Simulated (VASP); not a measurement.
# Bi (Fm-3m) in VASP: a series of runs

Runs on Bi. Level: PBEsol. Tasks: relaxation of cell and atoms, single point.

Program: VASP 6.6.1. These are calculated values, not measurements. Logs are shortened: lines on timing, memory, paths and dates and some standing lists are left out, and cuts for length are marked.

## Step 1: The cell of the first run

The structure is cubic, space group Fm-3m (No. 225). Conventional cell: a = 4.599 Å, b = 4.599 Å, c = 4.599 Å, α = 90.00°, β = 90.00°, γ = 90.00°. Within 4.3 Å of Bi (site symmetry m-3m) lie 12 Bi at 3.25 Å.

## Step 2: Relaxation of cell and atoms, PBEsol

INCAR

```
SYSTEM = Bi
PREC     = Accurate       ! precision mode
ENCUT    = 600            ! plane-wave cutoff, eV
EDIFF    = 1E-6           ! SCF threshold, eV
ISMEAR   = 0              ! smearing method
SIGMA    = 0.1            ! smearing width, eV
LREAL    = .False.        ! projectors in reciprocal space
LASPH    = .True.         ! aspherical terms in the spheres
NELM     = 60             ! most SCF steps
ALGO     = Normal         ! electronic algorithm
ISIF     = 3              ! what is computed and relaxed
LWAVE    = .False.        ! write WAVECAR
LCHARG   = .False.        ! write CHGCAR
GGA      = PS             ! functional
IBRION   = 2              ! ionic algorithm
NSW      = 80             ! ionic steps
EDIFFG   = -0.05          ! ionic threshold
```

KPOINTS

```
Automatic mesh
0
Gamma
  8 8 8
  0 0 0
```

POSCAR

```
Bi
1.0
    0.0000000000      2.2996016761      2.2996016761
    2.2996016761      0.0000000000      2.2996016761
    2.2996016761      2.2996016761      0.0000000000
Bi
1
Direct
    0.0000000000      0.0000000000      0.0000000000
```

Potentials or basis: VASP PAW PBE potentials, release 64 (Bi_d).

Run with:

```console
cat potpaw_PBE.64/Bi_d/POTCAR > POTCAR
mpirun -np 1 vasp_std > vasp.out
```

OUTCAR:

```text
SYSTEM = Bi
   PREC = Accurate
   ENCUT = 600
   EDIFF = 1E-6
   ISMEAR = 0
   LREAL = .False.
   LASPH = .True.
   NELM = 60
   ISIF = 3
   GGA = PS
   IBRION = 2
   NSW = 80
   EDIFFG = -0.05

 ion  position               nearest neighbor table
   1  0.000  0.000  0.000-

  LATTYP: Found a face centered cubic cell.
 ALAT       =     4.5992033522

  Lattice vectors:

 A1 = (   0.0000000000,   2.2996016761,   2.2996016761)
 A2 = (   2.2996016761,   0.0000000000,   2.2996016761)
 A3 = (   2.2996016761,   2.2996016761,   0.0000000000)

Analysis of symmetry for initial positions (statically):
=====================================================================
 Subroutine PRICEL returns:
 Original cell was already a primitive cell.

 Routine SETGRP: Setting up the symmetry group for a
 face centered cubic supercell.

 Subroutine GETGRP returns: Found 48 space group operations
[... 9 lines left out ...]

 Routine SETGRP: Setting up the symmetry group for a
 face centered cubic supercell.

 Subroutine GETGRP returns: Found 48 space group operations
[... 11 lines left out ...]
                                     Primitive cell

  volume of cell :      24.3214

  direct lattice vectors                    reciprocal lattice vectors
     0.000000000  2.299601676  2.299601676    -0.217428960  0.217428960  0.217428960
     2.299601676  0.000000000  2.299601676     0.217428960 -0.217428960  0.217428960
     2.299601676  2.299601676  0.000000000     0.217428960  0.217428960 -0.217428960

  length of vectors
     3.252127878  3.252127878  3.252127878     0.376598005  0.376598005  0.376598005

  position of ions in fractional coordinates (direct lattice)
     0.000000000  0.000000000  0.000000000

  ion indices of the primitive-cell ions
   primitive index   ion index
                 1           1

----------------------------------------------------------------------------------------

 KPOINTS: Automatic mesh

Automatic generation of k-mesh.
 Grid dimensions read from file:
 generate k-points for:    8    8    8

 Generating k-lattice:

  Cartesian coordinates                     Fractional coordinates (reciprocal lattice)
    -0.027178620  0.027178620  0.027178620     0.125000000  0.000000000  0.000000000
     0.027178620 -0.027178620  0.027178620     0.000000000  0.125000000  0.000000000
     0.027178620  0.027178620 -0.027178620     0.000000000  0.000000000  0.125000000

  Length of vectors
     0.047074751  0.047074751  0.047074751

  Shift w.r.t. Gamma in fractional coordinates (k-lattice)
     0.000000000  0.000000000  0.000000000

 Subroutine IBZKPT returns following result:
 ===========================================

 Found     29 irreducible k-points:

 Following reciprocal coordinates:
            Coordinates               Weight
  0.000000  0.000000  0.000000      1.000000
  0.125000  0.000000  0.000000      8.000000
  0.250000  0.000000  0.000000      8.000000
  0.375000  0.000000  0.000000      8.000000
  0.500000  0.000000  0.000000      4.000000
  0.125000  0.125000  0.000000      6.000000
[... 16 lines left out ...]
  0.500000  0.250000  0.125000     48.000000
 -0.375000  0.250000  0.125000     24.000000
 [... further k-points ...]
   k-points           NKPTS =     29   k-points in BZ     NKDIM =     29   number of bands    NBANDS=     11
   number of dos      NEDOS =    301   number of ions     NIONS =      1
   total plane-waves  NPLWV =  21952
   dimension x,y,z NGX =    28 NGY =   28 NGZ =   28
   dimension x,y,z NGXF=    56 NGYF=   56 NGZF=   56
   ions per type =               1
   NGX,Y,Z   is equivalent  to a cutoff of  14.31, 14.31, 14.31 a.u.
   NGXF,Y,Z  is equivalent  to a cutoff of  28.63, 28.63, 28.63 a.u.
 SYSTEM =  Bi
   PREC   = accura    normal or accurate (medium, high low for compatibility)
   ISTART =      0    job   : 0-new  1-cont  2-samecut
   ICHARG =      2    charge: 1-file 2-atom 10-const
   ISPIN  =      1    spin polarized calculation?
   LNONCOLLINEAR =      F non collinear calculations
   LSORBIT =      F    spin-orbit coupling
   LASPH  =      T    aspherical Exc in radial PAW
   ENCUT  =  600.0 eV  44.10 Ry    6.64 a.u.   6.50  6.50  6.50*2*pi/ulx,y,z
   NELM   =     60;   NELMIN=  2; NELMDL= -5     # of ELM steps
   EDIFF  = 0.1E-05   stopping-criterion for ELM
   LREAL  =      F    real-space projection
   EDIFFG = -.5E-01   stopping-criterion for IOM
   NSW    =     80    number of steps for IOM
   IBRION =      2    ionic relax: 0-MD 1-quasi-New 2-CG
   NFREE  =      1    steps in history (QN), initial steepest desc. (CG)
   ISIF   =      3    stress and relaxation
   ISYM   =      2    0-nonsym 1-usesym 2-fastsym
   POTIM  = 0.5000    time-step for ionic-motion
   TEBEG  =    0.0;   TEEND  =   0.0 temperature during run
   PSTRESS=    0.0 pullay stress
   NELECT =      15.0000    total number of electrons
   NUPDOWN=      -1.0000    fix difference up-down
   EMIN   =  10.00;   EMAX   =-10.00  energy-range for DOS
   EFERMI =   0.00;   METHOD = LEGACY
   ISMEAR =     0;   SIGMA  =   0.10  broadening in eV -4-tet -1-fermi 0-gaus
   EFERMI_NEDOS =   21; number of points for ismear=-14 and -15
   IALGO  =     38    algorithm
   IMIX   =      4    mixing-type and parameters
     AMIX     =   0.40;   BMIX     =  1.00
     AMIX_MAG =   1.60;   BMIX_MAG =  1.00
  volume/ion in A,a.u.               =      24.32       164.13
  Fermi-wavevector in a.u.,A,eV,Ry     =   1.393507  2.633347 26.420651  1.941863
  Thomas-Fermi vector in A             =   2.517147
   LORBIT       =      0    0 simple, 1 ext, 2 COOP (PROOUT), +10 PAW based schemes
   GGA     = PS    functional components
   LHFCALC =     F    Hartree Fock is set to
   AEXX    =    0.0000 exact exchange contribution
   IVDW    =     0    specifies the selected vdW correction
   LEPSILON=     F    determine dielectric tensor
   LRPA    =     F    only Hartree local field effects (RPA)
 conjugate gradient relaxation of ions
 non-spin polarized calculation
 Gauss-broadening in eV      SIGMA  =   0.10
  energy-cutoff  :      600.00
  volume of cell :       24.32
 maximum number of plane-waves:       869
 NGX is ok and might be reduce to    28
   NGX = 13   NGY = 13   NGZ = 13

--------------------------------------- Ionic step        1  -------------------------------------------

 number of electron      14.9999999 magnetization

 Free energy of the ion-electron system (eV)
  ---------------------------------------------------
  ext. energy  EPLUGINS =         0.00000000
  ---------------------------------------------------
  free energy    TOTEN  =        -3.83682210 eV

  energy without entropy =       -3.83071551  energy(sigma->0) =       -3.83376881

 E-fermi :  11.1549     XC(G=0): -11.6690

 val. band max:       11.0377454540   @ k =   0.5000   0.2500   0.1250
 cond. band min:      11.1878977413   @ k =  -0.3750   0.3750   0.1250
 fundamental gap:      0.1501522873
 Fermi energy:        11.1548598985

 k-point     1 :       0.0000    0.0000    0.0000
  band No.  band energies     occupation
      1     -11.9935      2.00000
      2     -11.9935      2.00000
      3     -11.9935      2.00000
      4     -11.8296      2.00000
      5     -11.8296      2.00000
      6      -4.3609      2.00000
      7      18.0318      0.00000
      8      18.0318      0.00000
      9      18.0318      0.00000
     10      20.0580      0.00000
     11      23.2119      0.00000

 k-point     2 :       0.1250    0.0000    0.0000
  band No.  band energies     occupation
      1     -11.9933      2.00000
      2     -11.9700      2.00000
      3     -11.9700      2.00000
      4     -11.8285      2.00000
      5     -11.8285      2.00000
      6      -4.0033      2.00000
      7      14.7767      0.00000
      8      17.6145      0.00000
      9      17.6145      0.00000
     10      19.7427      0.00000
     11      23.9098      0.00000

 k-point     3 :       0.2500    0.0000    0.0000
  band No.  band energies     occupation
      1     -11.9972      2.00000
      2     -11.9513      2.00000
      3     -11.9513      2.00000
      4     -11.7864      2.00000
      5     -11.7864      2.00000
      6      -2.9358      2.00000
      7      10.2395      2.00000
      8      16.7797      0.00000
      9      16.7797      0.00000
     10      19.5341      0.00000
     11      22.3970      0.00000
[... 714 lines left out ...]
  FORCE on cell =-STRESS in cart. coord.  units (eV):
  Direction    XX          YY          ZZ          XY          YZ          ZX
  --------------------------------------------------------------------------------------
  -------------------------------------------------------------------------------------
  Total       -0.0742577     -0.0742577     -0.0742577     -0.0000000      0.0000000     -0.0000000
  in kB       -3.9218983     -3.9218983     -3.9218983     -0.0000000      0.0000000     -0.0000000
  external PRESSURE =      -3.9218983 kB  Pullay stress =       0.0000000 kB

 VOLUME and BASIS-vectors are now :
 -----------------------------------------------------------------------------
  energy-cutoff  :      600.00
  volume of cell :       30.34
      direct lattice vectors                 reciprocal lattice vectors
    -0.000000000  2.475380471  2.475380471    -0.201989151  0.201989151  0.201989151
     2.475380471  0.000000000  2.475380471     0.201989151 -0.201989151  0.201989151
     2.475380471  2.475380471 -0.000000000     0.201989151  0.201989151 -0.201989151

 POSITION                                       TOTAL-FORCE (eV/Angst)
 -----------------------------------------------------------------------------------
      0.00000      0.00000      0.00000         0.000000      0.000000      0.000000
 -----------------------------------------------------------------------------------
    total drift:                               -0.000000     -0.000000     -0.000000

  FREE ENERGIE OF THE ION-ELECTRON SYSTEM (eV)
  ---------------------------------------------------
  free  energy   TOTEN  =        -4.1508944221 eV

  energy  without entropy=       -4.1457609187  energy(sigma->0) =       -4.14832767

--------------------------------------- Ionic step        4  -------------------------------------------

 number of electron      15.0000002 magnetization

 Free energy of the ion-electron system (eV)
  ---------------------------------------------------
  ext. energy  EPLUGINS =         0.00000000
  ---------------------------------------------------
  free energy    TOTEN  =        -4.15113323 eV

  energy without entropy =       -4.14594127  energy(sigma->0) =       -4.14853725

 E-fermi :   8.2153     XC(G=0): -10.5844

 val. band max:        7.9612814800   @ k =   0.5000   0.2500   0.1250
 cond. band min:       8.2352786134   @ k =   0.2500   0.2500   0.0000
 fundamental gap:      0.2739971334
 Fermi energy:         8.2152626192

 k-point     1 :       0.0000    0.0000    0.0000
  band No.  band energies     occupation
      1     -14.8161      2.00000
      2     -14.8161      2.00000
      3     -14.8161      2.00000
      4     -14.7391      2.00000
      5     -14.7391      2.00000
      6      -5.6173      2.00000
      7      13.3600      0.00000
      8      13.3600      0.00000
      9      13.3600      0.00000
     10      17.2691      0.00000
     11      17.3876      0.00000

 k-point     2 :       0.1250    0.0000    0.0000
  band No.  band energies     occupation
      1     -14.8143      2.00000
      2     -14.8043      2.00000
      3     -14.8043      2.00000
      4     -14.7378      2.00000
      5     -14.7378      2.00000
      6      -5.3383      2.00000
      7      10.7635      0.00000
      8      13.0468      0.00000
      9      13.0468      0.00000
     10      16.4384      0.00000
     11      18.9159      0.00000

 k-point     3 :       0.2500    0.0000    0.0000
  band No.  band energies     occupation
      1     -14.8111      2.00000
      2     -14.7955      2.00000
      3     -14.7955      2.00000
      4     -14.7149      2.00000
      5     -14.7149      2.00000
      6      -4.5274      2.00000
      7       7.1139      2.00000
      8      12.4209      0.00000
      9      12.4209      0.00000
     10      15.8335      0.00000
     11      18.6835      0.00000
[... 301 lines left out ...]
  --------------------------------------------------------------------------------------
  -------------------------------------------------------------------------------------
  Total       -0.0270243     -0.0270243     -0.0270243      0.0000000      0.0000000      0.0000000
  in kB       -1.4340318     -1.4340318     -1.4340318      0.0000000      0.0000000      0.0000000
  external PRESSURE =      -1.4340318 kB  Pullay stress =       0.0000000 kB

 VOLUME and BASIS-vectors are now :
 -----------------------------------------------------------------------------
  energy-cutoff  :      600.00
  volume of cell :       30.19
      direct lattice vectors                 reciprocal lattice vectors
    -0.000000000  2.471488482  2.471488482    -0.202307235  0.202307235  0.202307235
     2.471488482  0.000000000  2.471488482     0.202307235 -0.202307235  0.202307235
     2.471488482  2.471488482 -0.000000000     0.202307235  0.202307235 -0.202307235

 POSITION                                       TOTAL-FORCE (eV/Angst)
 -----------------------------------------------------------------------------------
      0.00000      0.00000      0.00000        -0.000000     -0.000000     -0.000000
 -----------------------------------------------------------------------------------
    total drift:                               -0.000000     -0.000000     -0.000000

  FREE ENERGIE OF THE ION-ELECTRON SYSTEM (eV)
  ---------------------------------------------------
  free  energy   TOTEN  =        -4.1511332250 eV

  energy  without entropy=       -4.1459412664  energy(sigma->0) =       -4.14853725

 reached required accuracy - stopping structural energy minimisation
```

Run time: 15 s. Hardware: 1 thread of Intel Xeon 6975P-C (Granite Rapids), shared host; peak memory 0.16 GiB.

Results:

- Free energy: -4.1511 eV
- Relaxed volume: 30.19 Å³/atom
- Relaxed cell: a = 3.495 Å, b = 3.495 Å, c = 3.495 Å, α = 60.00°, β = 60.00°, γ = 60.00°
- Space group after relaxing (to 0.05 Å): Fm-3m (No. 225)
- Energy gained by relaxing: 314.3 meV/atom
- Ionic steps: 4
- Pressure after relaxing: -0.1 GPa

The path:
| step | energy change (eV) | largest force (eV/Å) | pressure (GPa) | volume (Å³) |
| --- | --- | --- | --- | --- |
| 1 | 0.0000 | 0.0000 | 21.60 | 24.32 |
| 2 | -0.0879 | 0.0000 | -7.72 | 37.79 |
| 3 | -0.3141 | 0.0000 | -0.39 | 30.34 |
| 4 | -0.3143 | 0.0000 | -0.14 | 30.19 |

Final structure:
```
Bi
1.0
     0.00000    2.47149    2.47149
     2.47149    0.00000    2.47149
     2.47149    2.47149    0.00000
Bi
1
Direct
  0.00000 0.00000 0.00000
```

Caveat: the volume moved by over 15 % at a fixed basis, so the end points are rough; the PAW data sets were made with another functional, which shifts forces and pressure a little; spin-orbit coupling is left out, which moves the levels of the heavy elements.

(Part 1 of 2 ends here.)
